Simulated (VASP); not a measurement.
HF: single point with PBE+D3(BJ)

System: HF.

```
F H
1.0
     7.16090    0.00000    0.00000
     0.00000    7.16090    0.00000
     0.00000    0.00000    7.16090
F H
12 12
Cartesian
  7.0541 3.3643 0.9339
  6.3573 0.8247 0.4460
  1.6187 4.6011 6.6752
  3.7661 3.3316 6.2104
  3.5174 4.3683 3.7242
  4.5914 -0.6550 1.2989
  0.7338 5.9413 4.9094
  0.8151 2.0496 4.5770
  6.1249 3.7124 5.3916
  4.6554 7.8080 5.3757
  5.3838 6.5350 3.5784
  2.4082 2.1960 2.7981
  7.7015 3.8001 0.3510
  6.2424 1.7796 0.5981
  1.2993 5.2414 5.9921
  2.9326 3.7236 6.3301
  3.1837 3.5354 3.3635
  5.2508 0.0890 0.9594
  -0.1058 5.6882 4.5350
  0.1048 2.7936 4.7102
  5.1918 3.4814 5.5549
  4.6547 7.0896 4.7401
  4.9867 6.4785 2.6378
  1.7147 2.2388 3.5111
```

```json
{
 "Program": "VASP 6.6.1",
 "Task": "single point",
 "Functional": "PBE",
 "Dispersion": "D3(BJ)",
 "Potentials or basis": "VASP PAW PBE potentials, release 64 (F, H)",
 "Cutoff": "520 eV",
 "k mesh": "1 × 1 × 1",
 "Occupations": "fermi-dirac, width 0.02 eV",
 "Spin": "no spin polarisation",
 "Dipole correction": "no",
 "Further INCAR settings": "ALGO = Normal; EDIFF = 1e-06; NBANDS = 66"
}
```

The pressure is -0.8 GPa. The largest force is 2.666 eV/Å and the dispersion energy per atom is -0.021 eV.

Forces on the atoms (eV/Å):
```
F    0.075 -0.029 -0.155
F   -0.390  0.672  0.352
F    0.147 -0.176  0.333
F    1.625 -1.118  0.086
F   -0.128 -0.200 -0.165
F    1.080  1.320 -0.206
F    0.007  0.222 -0.245
F   -1.817  1.889  0.489
F    0.270 -0.088 -0.335
F   -0.477  0.316  0.757
F    0.291 -0.693 -0.978
F   -0.016  0.481  0.272
H   -0.377 -0.203  0.332
H    0.599 -0.318 -0.148
H   -0.235 -0.069 -0.223
H   -1.206  0.948  0.079
H    0.086  0.106 -0.119
H   -0.899 -1.341  0.056
H   -0.237  0.189 -0.006
H    1.066 -1.788  0.043
H   -0.123  0.159 -0.041
H    0.217  0.359 -0.143
H    0.088 -0.181  0.443
H    0.353 -0.457 -0.476
```

Stress tensor (GPa, compression positive):
```
-1.15 -0.36 -0.04
-0.36 -1.46  0.06
-0.04  0.06  0.27
```

Levels at points of the mesh, in eV from the Fermi level:
| k point | band 45 | band 46 | band 47 | band 48 | band 49 | band 50 | band 51 | band 52 |
| --- | --- | --- | --- | --- | --- | --- | --- | --- |
| (0.00, 0.00, 0.00) | -1.12 | -0.98 | -0.63 | -0.52 | 5.39 | 7.79 | 8.25 | 8.62 |

It took 30 s on 1 thread of Intel(R) Xeon(R) Processor (Emerald Rapids), with other jobs on the host, peak memory 0.36 GiB.

Caveat: the k points lie up to 0.88 Å⁻¹ apart, too coarse for converged energies, forces and pressures; the atoms stand as in a frame of molecular dynamics.
